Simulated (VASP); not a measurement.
# TiTe (Fm-3m) in VASP: further runs

The runs below take TiTe through single point, with r2SCAN+U, PBE.

All numbers are computed with VASP 6.6.1; they aren't measurements. Logs are shortened: lines on timing, memory, paths and dates and some standing lists are left out, and cuts for length are marked.

## (1) The cell of the first run

The structure is cubic, space group Fm-3m (No. 225). Conventional cell: a = 6.100 Å, b = 6.100 Å, c = 6.100 Å, α = 90.00°, β = 90.00°, γ = 90.00°. Within 4.0 Å of Ti (site symmetry m-3m) lie 6 Te at 3.05 Å. Within 4.0 Å of Te (site symmetry m-3m) lie 6 Ti at 3.05 Å.

## (2) Single point, r2SCAN+U

File POSCAR:

```
TiTe
1.0
    0.0000000000      3.0500668100      3.0500668100
    3.0500668100      0.0000000000      3.0500668100
    3.0500668100      3.0500668100      0.0000000000
Ti Te
1 1
Direct
    0.5000000000      0.5000000000      0.5000000000
    0.0000000000      0.0000000000      0.0000000000
```

File INCAR.step1:

```
PREC     = Accurate       # precision mode
ENCUT    = 550            # plane-wave cutoff, eV
ISMEAR   = -1             # smearing method
SIGMA    = 0.05           # smearing width, eV
LREAL    = F              # projectors in reciprocal space
LASPH    = T              # aspherical terms in the spheres
NELM     = 200            # most SCF steps
LMAXMIX  = 4              # l up to which the mixer works
LDAU     = T              # DFT+U
LDAUTYPE = 2            
LDAUL    = 2 -1           # shell
LDAUU    = 1 0            # U, eV
LDAUJ    = 0 0          
NBANDS   = 16             # bands
GGA      = PE             # functional
ALGO     = Normal         # electronic algorithm
EDIFF    = 1E-5           # SCF threshold, eV
LWAVE    = T              # write WAVECAR
LCHARG   = F              # write CHGCAR
GGA_COMPAT= F
```

File INCAR.step2:

```
PREC     = Accurate       # precision mode
ENCUT    = 550            # plane-wave cutoff, eV
EDIFF    = 1E-6           # SCF threshold, eV
ISMEAR   = -1             # smearing method
SIGMA    = 0.05           # smearing width, eV
LREAL    = F              # projectors in reciprocal space
LASPH    = T              # aspherical terms in the spheres
NELM     = 200            # most SCF steps
ALGO     = Normal         # electronic algorithm
ISIF     = 2              # what is computed and relaxed
LWAVE    = F              # write WAVECAR
LCHARG   = F              # write CHGCAR
LMAXMIX  = 4              # l up to which the mixer works
LDAU     = T              # DFT+U
LDAUTYPE = 2            
LDAUL    = 2 -1           # shell
LDAUU    = 1 0            # U, eV
LDAUJ    = 0 0          
LDAUPRINT= 1            
METAGGA  = R2SCAN         # meta-GGA
LMIXTAU  = T            
NBANDS   = 16             # bands
ISTART   = 1            
GGA_COMPAT= F
```

File KPOINTS:

```
regular mesh
0
Gamma
  8 8 8
```

Potentials or basis: VASP PAW PBE potentials, release 64 (Ti_sv, Te).

Run with:

```console
cat potpaw_PBE.64/Ti_sv/POTCAR potpaw_PBE.64/Te/POTCAR > POTCAR
cp INCAR.step1 INCAR
mpirun -np 1 vasp_std > vasp.out
cp INCAR.step2 INCAR
mpirun -np 1 vasp_std > vasp.out
```

OUTCAR:

```text
PREC = Accurate
   ENCUT = 550
   EDIFF = 1E-6
   ISMEAR = -1
   LREAL = F
   LASPH = T
   NELM = 200
   ISIF = 2
   METAGGA = R2SCAN
   ISTART = 1

 ion  position               nearest neighbor table
   1  0.500  0.500  0.500-   2 3.05   2 3.05   2 3.05   2 3.05   2 3.05   2 3.05
   2  0.000  0.000  0.000-   1 3.05   1 3.05   1 3.05   1 3.05   1 3.05   1 3.05

  LATTYP: Found a face centered cubic cell.
 ALAT       =     6.1001336200

  Lattice vectors:

 A1 = (   0.0000000000,   3.0500668100,   3.0500668100)
 A2 = (   3.0500668100,   0.0000000000,   3.0500668100)
 A3 = (   3.0500668100,   3.0500668100,   0.0000000000)

Analysis of symmetry for initial positions (statically):
=====================================================================
 Subroutine PRICEL returns:
 Original cell was already a primitive cell.

 Routine SETGRP: Setting up the symmetry group for a
 face centered cubic supercell.

 Subroutine GETGRP returns: Found 48 space group operations
 (whereof 48 operations were pure point group operations)
 out of a pool of 48 trial point group operations.

The static configuration has the point symmetry O_h .

Analysis of symmetry for dynamics (positions and initial velocities):
=====================================================================
 Subroutine PRICEL returns:
 Original cell was already a primitive cell.

 Routine SETGRP: Setting up the symmetry group for a
 face centered cubic supercell.

 Subroutine GETGRP returns: Found 48 space group operations
 (whereof 48 operations were pure point group operations)
 out of a pool of 48 trial point group operations.

The dynamic configuration has the point symmetry O_h .

 Subroutine INISYM returns: Found 48 space group operations
 (whereof 48 operations are pure point group operations),
 and found     1 'primitive' translations

----------------------------------------------------------------------------------------

                                     Primitive cell

  volume of cell :      56.7490

  direct lattice vectors                    reciprocal lattice vectors
[... 142 lines left out ...]

  0.2266 -0.0000  0.0000 -0.0000 -0.0000
 -0.0000  0.2266  0.0000 -0.0000  0.0000
  0.0000  0.0000  0.1260  0.0000 -0.0000
 -0.0000 -0.0000  0.0000  0.2266 -0.0000
 -0.0000  0.0000 -0.0000 -0.0000  0.1260

 occupancies and eigenvectors

  o =  0.1260  v =  0.0000 -0.0000 -0.0354 -0.0000 -0.9994  0.0000  0.0000  0.0000  0.0000  0.0000      0.0000  0.0000  0.0000  0.0000  0.0000  0.0000  0.0000  0.0000  0.0000  0.0000
  o =  0.1260  v =  0.0000  0.0000  0.0000  0.0000  0.0000  0.0000 -0.0000 -0.0354 -0.0000 -0.9994      0.0000  0.0000  0.0000  0.0000  0.0000  0.0000  0.0000  0.0000  0.0000  0.0000
  o =  0.1260  v =  0.0000 -0.0000 -0.9994 -0.0000  0.0354  0.0000  0.0000  0.0000  0.0000  0.0000      0.0000  0.0000  0.0000  0.0000  0.0000  0.0000  0.0000  0.0000  0.0000  0.0000
  o =  0.1260  v =  0.0000  0.0000  0.0000  0.0000  0.0000  0.0000 -0.0000 -0.9994 -0.0000  0.0354      0.0000  0.0000  0.0000  0.0000  0.0000  0.0000  0.0000  0.0000  0.0000  0.0000
  o =  0.2266  v =  0.0000  0.0000  0.0000  0.0000  0.0000  0.0000 -0.2230  0.0000 -0.9748  0.0000      0.0000  0.0000  0.0000  0.0000  0.0000  0.0000  0.0000  0.0000  0.0000  0.0000
  o =  0.2266  v =  0.0000 -0.2230  0.0000 -0.9748  0.0000  0.0000  0.0000  0.0000  0.0000  0.0000      0.0000  0.0000  0.0000  0.0000  0.0000  0.0000  0.0000  0.0000  0.0000  0.0000
  o =  0.2266  v =  0.0000 -0.9748  0.0000  0.2230  0.0000  0.0000  0.0000  0.0000  0.0000  0.0000      0.0000  0.0000  0.0000  0.0000  0.0000  0.0000  0.0000  0.0000  0.0000  0.0000
  o =  0.2266  v =  0.0000  0.0000  0.0000  0.0000  0.0000  0.0000 -0.9748  0.0000  0.2230  0.0000      0.0000  0.0000  0.0000  0.0000  0.0000  0.0000  0.0000  0.0000  0.0000  0.0000
  o =  0.2266  v =  1.0000  0.0000  0.0000  0.0000  0.0000  0.0000  0.0000  0.0000  0.0000  0.0000      0.0000  0.0000  0.0000  0.0000  0.0000  0.0000  0.0000  0.0000  0.0000  0.0000
  o =  0.2266  v =  0.0000  0.0000  0.0000  0.0000  0.0000  1.0000  0.0000  0.0000  0.0000  0.0000      0.0000  0.0000  0.0000  0.0000  0.0000  0.0000  0.0000  0.0000  0.0000  0.0000

 number of electron      18.0000002 magnetization

 Free energy of the ion-electron system (eV)
  ---------------------------------------------------
  ext. energy  EPLUGINS =         0.00000000
  ---------------------------------------------------
  free energy    TOTEN  =       -37.93173463 eV

  energy without entropy =      -37.89190302  energy(sigma->0) =      -37.91181883

 E-fermi :   6.8938     XC(G=0): -10.0118

 val. band max:        6.8899121562   @ k =  -0.3750   0.2500   0.0000
 cond. band min:       6.8944233824   @ k =  -0.1250   0.1250   0.0000
 fundamental gap:      0.0045112262
 Fermi energy:         6.8937539613

 k-point     1 :       0.0000    0.0000    0.0000
  band No.  band energies     occupation
      1     -53.8851      2.00000
      2     -29.0990      2.00000
      3     -29.0990      2.00000
      4     -29.0990      2.00000
      5      -6.3692      2.00000
      6       5.0478      2.00000
[... 433 lines left out ...]
      3     -29.1023      2.00000
      4     -29.1006      2.00000
      5      -5.3010      2.00000
      6       1.2401      2.00000
[... 8 lines left out ...]
     15      11.1896      0.00000
     16      13.1110      0.00000

 [... further k-points ...]

------------------------ aborting loop because EDIFF is reached ----------------------------------------

  FORCE on cell =-STRESS in cart. coord.  units (eV):
  Direction    XX          YY          ZZ          XY          YZ          ZX
  --------------------------------------------------------------------------------------
  -------------------------------------------------------------------------------------
  Total       -3.8713352     -3.8713352     -3.8713352      0.0000000     -0.0000000      0.0000000
  in kB     -109.2982757   -109.2982757   -109.2982757      0.0000000     -0.0000000      0.0000000
  external PRESSURE =    -109.2982757 kB  Pullay stress =       0.0000000 kB

 VOLUME and BASIS-vectors are now :
 -----------------------------------------------------------------------------
  energy-cutoff  :      550.00
  volume of cell :       56.75
      direct lattice vectors                 reciprocal lattice vectors
     0.000000000  3.050066810  3.050066810    -0.163930835  0.163930835  0.163930835
     3.050066810  0.000000000  3.050066810     0.163930835 -0.163930835  0.163930835
     3.050066810  3.050066810  0.000000000     0.163930835  0.163930835 -0.163930835

 POSITION                                       TOTAL-FORCE (eV/Angst)
 -----------------------------------------------------------------------------------
      3.05007      3.05007      3.05007        -0.000000     -0.000000     -0.000000
      0.00000      0.00000      0.00000         0.000000      0.000000      0.000000
 -----------------------------------------------------------------------------------
    total drift:                                0.000000      0.000000      0.000000

  FREE ENERGIE OF THE ION-ELECTRON SYSTEM (eV)
  ---------------------------------------------------
  free  energy   TOTEN  =       -37.9317346295 eV

  energy  without entropy=      -37.8919030224  energy(sigma->0) =      -37.91181883
```

Wall time 69 s (1 thread of Intel Xeon 8481C, shared host); peak memory 0.23 GiB.

Results:

```
Free energy            : -37.9317 eV
Pressure               : -10.9 GPa
Band gap on the k mesh : zero (bands 9 and 10 overlap by 0.78 eV)
```

Levels at points of the mesh, in eV from the Fermi level:
| k point | band 5 | band 6 | band 7 | band 8 | band 9 | band 10 | band 11 | band 12 | band 13 | band 14 |
| --- | --- | --- | --- | --- | --- | --- | --- | --- | --- | --- |
| (0.00, 0.00, 0.00) | -13.26 | -1.85 | -1.85 | -1.85 | -0.53 | -0.53 | -0.53 | -0.22 | -0.22 | 1.89 |
| (0.50, 0.00, 0.00) | -12.28 | -6.13 | -3.48 | -3.48 | 0.25 | 0.25 | 0.39 | 2.28 | 2.52 | 2.52 |
| (0.50, 0.50, 0.00) | -12.17 | -5.38 | -3.35 | -3.35 | -1.36 | 0.16 | 0.46 | 0.46 | 0.61 | 1.29 |

Eigenvalues of the final occupation matrices:
```csv
site,spin,trace,eigenvalues
site 1 d,1,0.93,0.13 0.13 0.23 0.23 0.23
site 1 d,2,0.93,0.13 0.13 0.23 0.23 0.23
```

Caveat: the cell stands under tension; the PAW data sets were made with another functional, which shifts forces and pressure a little; spin-orbit coupling is left out, which moves the levels of the heavy elements; U without spin polarisation on a metal has little footing; the U is typed as a test and isn't derived for this compound.

## (3) Single point, r2SCAN+U

POSCAR is that of step 2.

File INCAR.step1:

```
  PREC = Accurate
  ENCUT = 550
  ISMEAR = -1
  SIGMA = 0.05
  LREAL = F
  LASPH = T
  NELM = 200
  LMAXMIX = 4
  LDAU = T
  LDAUTYPE = 2
  LDAUL = 2 -1
  LDAUU = 3 0
  LDAUJ = 0 0
  NBANDS = 16
  GGA = PE
  ALGO = Normal
  EDIFF = 1E-5
  LWAVE = T
  LCHARG = F
  GGA_COMPAT = F
```

File INCAR.step2:

```
  PREC = Accurate
  ENCUT = 550
  EDIFF = 1E-6
  ISMEAR = -1
  SIGMA = 0.05
  LREAL = F
  LASPH = T
  NELM = 200
  ALGO = Normal
  ISIF = 2
  LWAVE = F
  LCHARG = F
  LMAXMIX = 4
  LDAU = T
  LDAUTYPE = 2
  LDAUL = 2 -1
  LDAUU = 3 0
  LDAUJ = 0 0
  LDAUPRINT = 1
  METAGGA = R2SCAN
  LMIXTAU = T
  NBANDS = 16
  ISTART = 1
  GGA_COMPAT = F
```

KPOINTS is that of step 2.

Potentials or basis: VASP PAW PBE potentials, release 64 (Ti_sv, Te).

Run with:

```console
cat potpaw_PBE.64/Ti_sv/POTCAR potpaw_PBE.64/Te/POTCAR > POTCAR
cp INCAR.step1 INCAR
mpirun -np 1 vasp_std > vasp.out
cp INCAR.step2 INCAR
mpirun -np 1 vasp_std > vasp.out
```

Wall time 2.7 min (1 thread of Intel Xeon 8481C, shared host); peak memory 0.23 GiB.

Results (log left out):

| Item | Value |
| --- | --- |
| Free energy | -36.4763 eV |
| Pressure | -9.9 GPa |
| Band gap on the k mesh | zero (bands 9 and 10 overlap by 0.81 eV) |

Levels at points of the mesh, in eV from the Fermi level:
| k point | band 6 | band 7 | band 8 | band 9 | band 10 | band 11 | band 12 | band 13 |
| --- | --- | --- | --- | --- | --- | --- | --- | --- |
| (0.00, 0.00, 0.00) | -1.90 | -1.90 | -1.90 | -0.57 | -0.57 | -0.57 | 0.07 | 0.07 |
| (0.50, 0.00, 0.00) | -6.22 | -3.45 | -3.45 | 0.24 | 0.24 | 0.34 | 2.17 | 2.77 |
| (0.50, 0.50, 0.00) | -5.47 | -3.42 | -3.42 | -1.41 | 0.43 | 0.43 | 0.47 | 0.53 |

Eigenvalues of the final occupation matrices:
| site | spin | trace | eigenvalues |
| --- | --- | --- | --- |
| site 1 d | 1 | 0.90 | 0.09 0.09 0.24 0.24 0.24 |
| site 1 d | 2 | 0.90 | 0.09 0.09 0.24 0.24 0.24 |

Caveat: the cell stands under tension; the PAW data sets were made with another functional, which shifts forces and pressure a little; spin-orbit coupling is left out, which moves the levels of the heavy elements; U without spin polarisation on a metal has little footing; the U is typed as a test and isn't derived for this compound.

## (4) Single point, r2SCAN+U

POSCAR is that of step 3.

File INCAR.step1:

```
SYSTEM = TiTe
  ALGO = Normal
  EDIFF = 1E-5
  ENCUT = 550
  GGA = PE
  GGA_COMPAT = .False.
  ISMEAR = -1
  LASPH = .True.
  LCHARG = .False.
  LDAU = .True.
  LDAUJ = 0 0
  LDAUL = 2 -1
  LDAUTYPE = 2
  LDAUU = 4 0
  LMAXMIX = 4
  LREAL = .False.
  LWAVE = .True.
  NBANDS = 16
  NELM = 200
  PREC = Accurate
  SIGMA = 0.05
```

File INCAR.step2:

```
SYSTEM = TiTe
  ALGO = Normal
  EDIFF = 1E-6
  ENCUT = 550
  GGA_COMPAT = .False.
  ISIF = 2
  ISMEAR = -1
  ISTART = 1
  LASPH = .True.
  LCHARG = .False.
  LDAU = .True.
  LDAUJ = 0 0
  LDAUL = 2 -1
  LDAUPRINT = 1
  LDAUTYPE = 2
  LDAUU = 4 0
  LMAXMIX = 4
  LMIXTAU = .True.
  LREAL = .False.
  LWAVE = .False.
  METAGGA = R2SCAN
  NBANDS = 16
  NELM = 200
  PREC = Accurate
  SIGMA = 0.05
```

File KPOINTS:

```
k-points
0
Gamma
  8 8 8
  0 0 0
```

Potentials or basis: VASP PAW PBE potentials, release 64 (Ti_sv, Te).

Run with:

```console
cat potpaw_PBE.64/Ti_sv/POTCAR potpaw_PBE.64/Te/POTCAR > POTCAR
cp INCAR.step1 INCAR
mpirun -np 1 vasp_std > vasp.out
cp INCAR.step2 INCAR
mpirun -np 1 vasp_std > vasp.out
```

OUTCAR:

```text
SYSTEM = TiTe
   EDIFF = 1E-6
   ENCUT = 550
   ISIF = 2
   ISMEAR = -1
   ISTART = 1
   LASPH = .True.
   LREAL = .False.
   METAGGA = R2SCAN
   NELM = 200
   PREC = Accurate

 ion  position               nearest neighbor table
   1  0.500  0.500  0.500-   2 3.05   2 3.05   2 3.05   2 3.05   2 3.05   2 3.05
   2  0.000  0.000  0.000-   1 3.05   1 3.05   1 3.05   1 3.05   1 3.05   1 3.05

  LATTYP: Found a face centered cubic cell.
 ALAT       =     6.1001336200

  Lattice vectors:

[... 681 lines left out ...]

  FORCE on cell =-STRESS in cart. coord.  units (eV):
  Direction    XX          YY          ZZ          XY          YZ          ZX
  --------------------------------------------------------------------------------------
  -------------------------------------------------------------------------------------
  Total       -3.3544705     -3.3544705     -3.3544705      0.0000000      0.0000000      0.0000000
  in kB      -94.7057838    -94.7057838    -94.7057838      0.0000000      0.0000000      0.0000000
  external PRESSURE =     -94.7057838 kB  Pullay stress =       0.0000000 kB

 VOLUME and BASIS-vectors are now :
 -----------------------------------------------------------------------------
  energy-cutoff  :      550.00
  volume of cell :       56.75
      direct lattice vectors                 reciprocal lattice vectors
     0.000000000  3.050066810  3.050066810    -0.163930835  0.163930835  0.163930835
     3.050066810  0.000000000  3.050066810     0.163930835 -0.163930835  0.163930835
     3.050066810  3.050066810  0.000000000     0.163930835  0.163930835 -0.163930835

 POSITION                                       TOTAL-FORCE (eV/Angst)
 -----------------------------------------------------------------------------------
      3.05007      3.05007      3.05007        -0.000000      0.000000      0.000000
      0.00000      0.00000      0.00000         0.000000     -0.000000     -0.000000
 -----------------------------------------------------------------------------------
    total drift:                                0.000000      0.000000      0.000000

  FREE ENERGIE OF THE ION-ELECTRON SYSTEM (eV)
  ---------------------------------------------------
  free  energy   TOTEN  =       -35.7732605221 eV

  energy  without entropy=      -35.7354420180  energy(sigma->0) =      -35.75435127
```

OUTCAR.step1:

```text
SYSTEM = TiTe
   EDIFF = 1E-5
   ENCUT = 550
   GGA = PE
   ISMEAR = -1
   LASPH = .True.
   LREAL = .False.
[... 680 lines left out ...]
      3.05007      3.05007      3.05007        -0.000000      0.000000      0.000000
      0.00000      0.00000      0.00000         0.000000      0.000000     -0.000000
 -----------------------------------------------------------------------------------
    total drift:                                0.000000      0.000000      0.000000

  FREE ENERGIE OF THE ION-ELECTRON SYSTEM (eV)
  ---------------------------------------------------
  free  energy   TOTEN  =        -8.1949174252 eV

  energy  without entropy=       -8.1544333737  energy(sigma->0) =       -8.17467540
```

Wall time 2.1 min (1 thread of Intel Xeon 8481C, shared host); peak memory 0.23 GiB.

Results:

```yaml
Free_energy: -35.7733 eV
Pressure: -9.5 GPa
Band_gap_on_the_k_mesh: zero (bands 9 and 10 overlap by 0.83 eV)
```

Eigenvalues of the final occupation matrices:
```tsv
site	spin	trace	eigenvalues
site 1 d	1	0.88	0.08 0.08 0.24 0.24 0.24
site 1 d	2	0.88	0.08 0.08 0.24 0.24 0.24
```

Caveat: the cell stands under tension; the PAW data sets were made with another functional, which shifts forces and pressure a little; spin-orbit coupling is left out, which moves the levels of the heavy elements; U without spin polarisation on a metal has little footing; the U is typed as a test and isn't derived for this compound.

## (5) Single point, PBE

This run uses another cell than the first one, of 30.08 Å³/atom.

File INCAR:

```
SYSTEM = TiTe
PREC = Accurate ; ENCUT = 500
EDIFF = 1E-6 ; ISMEAR = -1
SIGMA = 0.05 ; LREAL = .FALSE.
LASPH = .TRUE. ; NELM = 120
ALGO = Normal ; ISIF = 2
LWAVE = .FALSE. ; LCHARG = .TRUE.
GGA = PE ; LELF = .TRUE.
LVHAR = .TRUE. ; NBANDS = 16
GGA_COMPAT = .FALSE.
```

File KPOINTS:

```
Automatic mesh
0
G
  8 8 8
  0 0 0
```

File POSCAR:

```
TiTe
1.0
    0.0000000000      3.1098872287      3.1098872287
    3.1098872287      0.0000000000      3.1098872287
    3.1098872287      3.1098872287      0.0000000000
Ti Te
1 1
Direct
    0.5000000000      0.5000000000      0.5000000000
    0.0000000000      0.0000000000      0.0000000000
```

Run with:

```console
cat potpaw_PBE.64/Ti_sv/POTCAR potpaw_PBE.64/Te/POTCAR > POTCAR
mpirun -np 1 vasp_std > vasp.out
```

Run time: 29 s. Hardware: 1 thread of Intel Xeon 8481C, shared host; peak memory 0.19 GiB.

The run converged. Its results:

```yaml
Free_energy: -10.9293 eV
Pressure: -11.7 GPa
Band_gap_on_the_k_mesh: zero (bands 9 and 10 overlap by 0.65 eV)
```

Levels at points of the mesh, in eV from the Fermi level:
```csv
k point,band 6,band 7,band 8,band 9,band 10,band 11,band 12,band 13
"(0.00, 0.00, 0.00)",-1.51,-1.51,-1.51,-0.41,-0.41,-0.41,-0.29,-0.29
"(0.50, 0.00, 0.00)",-5.41,-3.02,-3.02,0.24,0.24,0.37,2.03,2.15
"(0.50, 0.50, 0.00)",-4.68,-2.84,-2.84,-1.15,0.02,0.45,0.45,0.46
```

Caveat: the cell stands under tension; spin-orbit coupling is left out, which moves the levels of the heavy elements.

## (6) Summary

```tsv
level	U	cell	cutoff (eV)	gap on the mesh (eV)	pressure (GPa)
r2SCAN+U	Ti d U = 1.0 eV	a = 4.313 Å, angles 60.0°, 2 atoms	550	none	-10.9
r2SCAN+U	Ti d U = 3.0 eV	a = 4.313 Å, angles 60.0°, 2 atoms	550	none	-9.9
r2SCAN+U	Ti d U = 4.0 eV	a = 4.313 Å, angles 60.0°, 2 atoms	550	none	-9.5
PBE	-	a = 4.398 Å, angles 60.0°, 2 atoms	500	none	-11.7
```

Alike in all rows: task single point; potentials or basis VASP PAW PBE potentials, release 64 (Ti_sv, Te); no spin polarisation; k mesh 8 × 8 × 8; smearing fermi-dirac 0.05 eV.

Caveats: the cell stands under tension; spin-orbit coupling is left out, which moves the levels of the heavy elements; the PAW data sets were made with another functional, which shifts forces and pressure a little (at least some runs); U without spin polarisation on a metal has little footing (at least some runs); the U is typed as a test and isn't derived for this compound (at least some runs).

Absolute energies hang on the potentials; compare differences alone.

The gap in the log of VASP goes by the Fermi energy; the results here count the filled bands.